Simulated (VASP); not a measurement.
Al, 1 atom in the cell. Symmetry: Immm, No. 71, orthorhombic system. The conventional cell has a = 2.737 Å, b = 2.988 Å, c = 4.048 Å, α = 90.00°, β = 90.00°, γ = 90.00°. Within 3.6 Å of Al (site symmetry mmm) lie 12 Al at 2.74 to 2.99 Å.  This cell differs from its parent crystal: strain +0.0875 x Voigt [0, 0, 0, 0, 0, 1].

```yaml
Program: VASP 6.6.1
Task: single point
Functional: r2SCAN
Potentials_or_basis: VASP PAW PBE potentials, release 64 (Al)
Cutoff: 520 eV
k_mesh: 20 × 20 × 20
Occupations: gaussian, width 0.15 eV
Spin: no spin polarisation
Dipole_correction: no
Further_INCAR_settings: ALGO = Normal; EDIFF = 1e-07; NBANDS = 8
```

Potentials or basis: VASP PAW PBE potentials, release 64 (Al).

Launch:

```bash
$ cat potpaw_PBE.64/Al/POTCAR > POTCAR
$ cp INCAR.step1 INCAR
$ mpirun -np 1 vasp_std > vasp.out
$ cp INCAR.step2 INCAR
$ mpirun -np 1 vasp_std > vasp.out
```

Hardware: 1 thread of Oxide Virtual Turin-like Processor, on a shared host.

**Question.** Estimate the wall time of this run.

**Answer.** Run time: 10 min on 1 thread of Oxide Virtual Turin-like Processor (shared host), peak memory 0.21 GiB. Counts: k points 1166.
